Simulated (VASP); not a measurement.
# Zn2SnN2 (P-3m1) in VASP: single point with PBE

Aim: the single point of Zn2SnN2 with PBE.

All numbers are computed with VASP 6.6.1; they aren't measurements. Logs are shortened: lines on timing, memory, paths and dates and some standing lists are left out, and cuts for length are marked.

**1. The cell of the first run**

It takes space group P-3m1 (No. 164, trigonal). Conventional cell: a = 4.206 Å, b = 4.206 Å, c = 5.275 Å, α = 90.00°, β = 90.00°, γ = 120.00°. Within 3.5 Å of Zn (site symmetry 3m) lie 6 N at 2.61 to 3.40 Å and 3 Sn at 2.62 Å and 3 Zn at 3.11 Å. Within 2.5 Å of Sn (site symmetry -3m) lie 2 N at 1.92 Å. Within 2.0 Å of N (site symmetry 3m) lie 1 N at 1.43 Å and 1 Sn at 1.92 Å.

The cell was built from a structure type or drawn by symmetry, and may not be a known phase.

**2. Single point, PBE**

Contents of INCAR:

```
ALGO = Normal ; EDIFF = 1E-6
ENCUT = 520 ; GGA = PE
ISIF = 2 ; ISMEAR = 0
LASPH = True ; LCHARG = False
LREAL = False ; LWAVE = False
NBANDS = 32 ; NELM = 80
PREC = Accurate ; SIGMA = 0.1
```

Contents of KPOINTS:

```
k-points
0
Gamma
  6 6 4
```

Contents of POSCAR:

```
Zn2SnN2
1.0
    4.2060627900      0.0000000000      0.0000000000
   -2.1030313900      3.6425572200      0.0000000000
    0.0000000000      0.0000000000      5.2748526100
Zn Sn N
2 1 2
Direct
    0.3333333300      0.6666666700      0.8156143500
    0.6666666700      0.3333333300      0.1843856500
    0.0000000000      0.0000000000      0.0000000000
    0.0000000000      0.0000000000      0.6358092600
    0.0000000000      0.0000000000      0.3641907400
```

Potentials or basis: VASP PAW PBE potentials, release 64 (Zn, Sn_d, N).

Started as:

```sh
cat potpaw_PBE.64/Zn/POTCAR potpaw_PBE.64/Sn_d/POTCAR potpaw_PBE.64/N/POTCAR > POTCAR
mpirun -np 1 vasp_std > vasp.out
```

OUTCAR:

```text
EDIFF = 1E-6
   ENCUT = 520
   GGA = PE
   ISIF = 2
   ISMEAR = 0
   LASPH = True
   LREAL = False
   NELM = 80
   PREC = Accurate

 ion  position               nearest neighbor table
   1  0.333  0.667  0.816-   3 2.62   3 2.62   3 2.62
   2  0.667  0.333  0.184-   3 2.62   3 2.62   3 2.62
   3  0.000  0.000  0.000-   4 1.92   5 1.92   1 2.62   2 2.62   1 2.62   2 2.62   2 2.62   1 2.62

   4  0.000  0.000  0.636-   5 1.43   3 1.92
   5  0.000  0.000  0.364-   4 1.43   3 1.92

  LATTYP: Found a hexagonal cell.
 ALAT       =     4.2060627900
 C/A-ratio  =     1.2541069578

  Lattice vectors:

 A1 = (   4.2060627900,   0.0000000000,   0.0000000000)
 A2 = (  -2.1030313900,   3.6425572200,   0.0000000000)
 A3 = (   0.0000000000,   0.0000000000,   5.2748526100)

Analysis of symmetry for initial positions (statically):
=====================================================================
 Subroutine PRICEL returns:
 Original cell was already a primitive cell.

 Routine SETGRP: Setting up the symmetry group for a
 hexagonal supercell.

 Subroutine GETGRP returns: Found 12 space group operations
 (whereof 12 operations were pure point group operations)
 out of a pool of 24 trial point group operations.

The static configuration has the point symmetry D_3d.

Analysis of symmetry for dynamics (positions and initial velocities):
=====================================================================
 Subroutine PRICEL returns:
 Original cell was already a primitive cell.

 Routine SETGRP: Setting up the symmetry group for a
 hexagonal supercell.

 Subroutine GETGRP returns: Found 12 space group operations
 (whereof 12 operations were pure point group operations)
 out of a pool of 24 trial point group operations.

The dynamic configuration has the point symmetry D_3d.

 Subroutine INISYM returns: Found 12 space group operations
 (whereof 12 operations are pure point group operations),
 and found     1 'primitive' translations

----------------------------------------------------------------------------------------

                                     Primitive cell

  volume of cell :      80.8151

  direct lattice vectors                    reciprocal lattice vectors
     4.206062790  0.000000000  0.000000000     0.237752038  0.137266203  0.000000000
    -2.103031390  3.642557220  0.000000000     0.000000000  0.274532407  0.000000000
     0.000000000  0.000000000  5.274852610     0.000000000  0.000000000  0.189578757

  length of vectors
     4.206062790  4.206062782  5.274852610     0.274532406  0.274532407  0.189578757

  position of ions in fractional coordinates (direct lattice)
     0.333333330  0.666666670  0.815614350
     0.666666670  0.333333330  0.184385650
     0.000000000  0.000000000  0.000000000
     0.000000000  0.000000000  0.635809260
     0.000000000  0.000000000  0.364190740

  ion indices of the primitive-cell ions
   primitive index   ion index
                 1           1
                 2           2
                 3           3
                 4           4
                 5           5

----------------------------------------------------------------------------------------

 KPOINTS: k-points

Automatic generation of k-mesh.
 Grid dimensions read from file:
 generate k-points for:    6    6    4

 Generating k-lattice:

  Cartesian coordinates                     Fractional coordinates (reciprocal lattice)
     0.039625340  0.022877701  0.000000000     0.166666667  0.000000000  0.000000000
     0.000000000  0.045755401  0.000000000     0.000000000  0.166666667  0.000000000
     0.000000000  0.000000000  0.047394689     0.000000000  0.000000000  0.250000000

  Length of vectors
     0.045755401  0.045755401  0.047394689

  Shift w.r.t. Gamma in fractional coordinates (k-lattice)
     0.000000000  0.000000000  0.000000000

 Subroutine IBZKPT returns following result:
 ===========================================

 Found     24 irreducible k-points:

 Following reciprocal coordinates:
            Coordinates               Weight
  0.000000  0.000000  0.000000      1.000000
  0.166667  0.000000  0.000000      6.000000
  0.333333 -0.000000  0.000000      6.000000
  0.500000  0.000000  0.000000      3.000000
  0.166667  0.166667  0.000000      6.000000
  0.333333  0.166667  0.000000     12.000000
[... 16 lines left out ...]
  0.333333  0.166667  0.500000     12.000000
  0.333333  0.333333  0.500000      2.000000
   k-points           NKPTS =     24   k-points in BZ     NKDIM =     24   number of bands    NBANDS=     32
   number of dos      NEDOS =    301   number of ions     NIONS =      5
   total plane-waves  NPLWV =  40960
   dimension x,y,z NGX =    32 NGY =   32 NGZ =   40
   dimension x,y,z NGXF=    64 NGYF=   64 NGZF=   80
   ions per type =               2   1   2
   NGX,Y,Z   is equivalent  to a cutoff of  12.65, 12.65, 12.61 a.u.
   NGXF,Y,Z  is equivalent  to a cutoff of  25.30, 25.30, 25.21 a.u.
 SYSTEM =  unknown system
   PREC   = accura    normal or accurate (medium, high low for compatibility)
   ISTART =      0    job   : 0-new  1-cont  2-samecut
   ICHARG =      2    charge: 1-file 2-atom 10-const
   ISPIN  =      1    spin polarized calculation?
   LNONCOLLINEAR =      F non collinear calculations
   LSORBIT =      F    spin-orbit coupling
   LASPH  =      T    aspherical Exc in radial PAW
   ENCUT  =  520.0 eV  38.22 Ry    6.18 a.u.   7.82  7.82  9.81*2*pi/ulx,y,z
   NELM   =     80;   NELMIN=  2; NELMDL= -5     # of ELM steps
   EDIFF  = 0.1E-05   stopping-criterion for ELM
   LREAL  =      F    real-space projection
   EDIFFG = 0.1E-04   stopping-criterion for IOM
   NSW    =      0    number of steps for IOM
   IBRION =     -1    ionic relax: 0-MD 1-quasi-New 2-CG
   NFREE  =      0    steps in history (QN), initial steepest desc. (CG)
   ISIF   =      2    stress and relaxation
   ISYM   =      2    0-nonsym 1-usesym 2-fastsym
   POTIM  = 0.5000    time-step for ionic-motion
   TEBEG  =    0.0;   TEEND  =   0.0 temperature during run
   PSTRESS=    0.0 pullay stress
   NELECT =      48.0000    total number of electrons
   NUPDOWN=      -1.0000    fix difference up-down
   EMIN   =  10.00;   EMAX   =-10.00  energy-range for DOS
   EFERMI =   0.00;   METHOD = LEGACY
   ISMEAR =     0;   SIGMA  =   0.10  broadening in eV -4-tet -1-fermi 0-gaus
   EFERMI_NEDOS =   21; number of points for ismear=-14 and -15
   IALGO  =     38    algorithm
   IMIX   =      4    mixing-type and parameters
     AMIX     =   0.40;   BMIX     =  1.00
     AMIX_MAG =   1.60;   BMIX_MAG =  1.00
  volume/ion in A,a.u.               =      16.16       109.07
  Fermi-wavevector in a.u.,A,eV,Ry     =   1.376125  2.600498 25.765610  1.893719
  Thomas-Fermi vector in A             =   2.501398
   LORBIT       =      0    0 simple, 1 ext, 2 COOP (PROOUT), +10 PAW based schemes
   GGA     = PE    functional components
   LHFCALC =     F    Hartree Fock is set to
   AEXX    =    0.0000 exact exchange contribution
   IVDW    =     0    specifies the selected vdW correction
   LEPSILON=     F    determine dielectric tensor
   LRPA    =     F    only Hartree local field effects (RPA)
 non-spin polarized calculation
 Gauss-broadening in eV      SIGMA  =   0.10
  energy-cutoff  :      520.00
  volume of cell :       80.82
 maximum number of plane-waves:      2197
 NGX is ok and might be reduce to    32
   NGX = 15   NGY = 15   NGZ = 19

 number of electron      48.0000026 magnetization

 Free energy of the ion-electron system (eV)
  ---------------------------------------------------
  ext. energy  EPLUGINS =         0.00000000
  ---------------------------------------------------
  free energy    TOTEN  =       -15.95673146 eV

  energy without entropy =      -15.95060043  energy(sigma->0) =      -15.95366595

 E-fermi :   4.6713     XC(G=0): -10.2136

 val. band max:        4.6654372746   @ k =   0.1667   0.1667   0.0000
 cond. band min:       4.7098026043   @ k =   0.0000   0.0000   0.0000
 fundamental gap:      0.0443653298
 Fermi energy:         4.6712654699

 k-point     1 :       0.0000    0.0000    0.0000
  band No.  band energies     occupation
      1     -17.8598      2.00000
      2     -17.2730      2.00000
      3     -17.2730      2.00000
      4     -17.1837      2.00000
      5     -17.1837      2.00000
      6     -13.8162      2.00000
[... 24 lines left out ...]
     31      10.0287      0.00000
     32      11.6789      0.00000

 k-point     2 :       0.1667    0.0000    0.0000
  band No.  band energies     occupation
      1     -17.8581      2.00000
      2     -17.2743      2.00000
      3     -17.2687      2.00000
      4     -17.1853      2.00000
      5     -17.1824      2.00000
      6     -13.7890      2.00000
[... 24 lines left out ...]
     31      11.3049      0.00000
     32      11.5141      0.00000

 k-point     3 :       0.3333   -0.0000    0.0000
  band No.  band energies     occupation
      1     -17.8546      2.00000
      2     -17.2770      2.00000
      3     -17.2605      2.00000
      4     -17.1883      2.00000
      5     -17.1792      2.00000
      6     -13.7343      2.00000
[... 24 lines left out ...]
     31      11.1955      0.00000
     32      11.2640      0.00000

 k-point     4 :       0.5000    0.0000    0.0000
  band No.  band energies     occupation
      1     -17.8529      2.00000
      2     -17.2785      2.00000
      3     -17.2566      2.00000
      4     -17.1898      2.00000
      5     -17.1774      2.00000
      6     -13.7068      2.00000
[... 654 lines left out ...]
     31      11.2670      0.00000
     32      12.1672      0.00000

 k-point    23 :       0.3333    0.1667    0.5000
  band No.  band energies     occupation
      1     -17.7491      2.00000
      2     -17.2753      2.00000
      3     -17.2610      2.00000
      4     -17.1896      2.00000
      5     -17.1812      2.00000
      6     -14.0038      2.00000
[... 24 lines left out ...]
     31      12.5807      0.00000
     32      13.0602      0.00000

 k-point    24 :       0.3333    0.3333    0.5000
  band No.  band energies     occupation
      1     -17.7482      2.00000
      2     -17.2675      2.00000
      3     -17.2675      2.00000
      4     -17.1853      2.00000
      5     -17.1853      2.00000
      6     -13.9951      2.00000
[... 24 lines left out ...]
     31      11.6775      0.00000
     32      13.2079      0.00000

------------------------ aborting loop because EDIFF is reached ----------------------------------------

  FORCE on cell =-STRESS in cart. coord.  units (eV):
  Direction    XX          YY          ZZ          XY          YZ          ZX
  --------------------------------------------------------------------------------------
  -------------------------------------------------------------------------------------
  Total        5.0433806      5.0433806     17.2902458      0.0000000      0.0000000      0.0000000
  in kB       99.9861540     99.9861537    342.7830077      0.0000001      0.0000000      0.0000000
  external PRESSURE =     180.9184385 kB  Pullay stress =       0.0000000 kB

 VOLUME and BASIS-vectors are now :
 -----------------------------------------------------------------------------
  energy-cutoff  :      520.00
  volume of cell :       80.82
      direct lattice vectors                 reciprocal lattice vectors
     4.206062790  0.000000000  0.000000000     0.237752038  0.137266203  0.000000000
    -2.103031390  3.642557220  0.000000000     0.000000000  0.274532407  0.000000000
     0.000000000  0.000000000  5.274852610     0.000000000  0.000000000  0.189578757

 POSITION                                       TOTAL-FORCE (eV/Angst)
 -----------------------------------------------------------------------------------
     -0.00000      2.42837      4.30225         0.000000     -0.000000     -0.768629
      2.10303      1.21419      0.97261        -0.000000      0.000000      0.768629
      0.00000      0.00000      0.00000         0.000000      0.000000     -0.000000
      0.00000      0.00000      3.35380         0.000000      0.000000     -9.442221
      0.00000      0.00000      1.92105         0.000000     -0.000000      9.442221
 -----------------------------------------------------------------------------------
    total drift:                                0.000000     -0.000000      0.000000

  FREE ENERGIE OF THE ION-ELECTRON SYSTEM (eV)
  ---------------------------------------------------
  free  energy   TOTEN  =       -15.9567314629 eV

  energy  without entropy=      -15.9506004319  energy(sigma->0) =      -15.95366595
```

It took 42 s on 1 thread of Intel Xeon Platinum 8488C (Sapphire Rapids), shared host; peak memory 0.22 GiB.

Results:

```
Free energy            : -15.9567 eV
Pressure               : 18.1 GPa
Largest force          : 9.442 eV/Å
Band gap on the k mesh : zero (bands 24 and 25 overlap by 1.02 eV)
```

Forces in eV/Å, atoms in the order of the input:
```
Zn   0.000  0.000 -0.769
Zn   0.000  0.000  0.769
Sn   0.000  0.000  0.000
N    0.000  0.000 -9.442
N    0.000  0.000  9.442
```

Stress tensor (GPa, compression positive):
```
10.00  0.00  0.00
 0.00 10.00  0.00
 0.00  0.00 34.28
```

Caveat: the cell stands under pressure; spin-orbit coupling is left out, which moves the levels of the heavy elements; forces of over 1 eV/Å act on the atoms, so gaps and moduli don't describe the material at rest.
